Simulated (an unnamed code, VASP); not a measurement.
# Zr: VASP beside the unnamed code

```
Zr
1.0
     3.14358    0.00000    0.00000
    -1.57179    2.72242    0.00000
     0.00000    0.00000   18.54670
Zr
2
Direct
  0.83333 0.16667 0.43134
  0.16667 0.83333 0.56866
```

Alike in both runs: task single point; functional LDA; k mesh 15 × 15 × 1; occupations fermi-dirac, width 0.1 eV; no spin polarisation.

|  | VASP | unnamed code |
| --- | --- | --- |
| version | VASP 6.6.1 | unnamed code |
| potentials or method | VASP PAW LDA potentials, release 64 (Zr_sv) | PAW with the unnamed code's default frozen-core files, scalar-relativistic |
| plane-wave cutoff (eV) | 520 | 420 |
| valence electrons in the cell | 24 | 24 |

```tsv
	VASP	unnamed code	unnamed code less VASP
rms of the force components (eV/Å)	0.459	0.466	+0.0072
```

LDA's correlation is that of Perdew and Zunger in VASP and of Perdew and Wang (1992) in the unnamed code. Atom by atom the forces differ by 0.007 eV/Å (rms over components).

Time and hardware:

- unnamed code: 5.8 s of wall time on 1 thread of an Arm Neoverse V2, started by `dft run input.yaml --threads 1 --pin off --max-ram 3584MiB --backend cpu --events-out ev --progress --plain --runs-dir out`.

Each run was timed once on a shared host, so it is rough. A time includes anything else that the run computed. The unnamed code was a development build. These times show the scale of the cost.
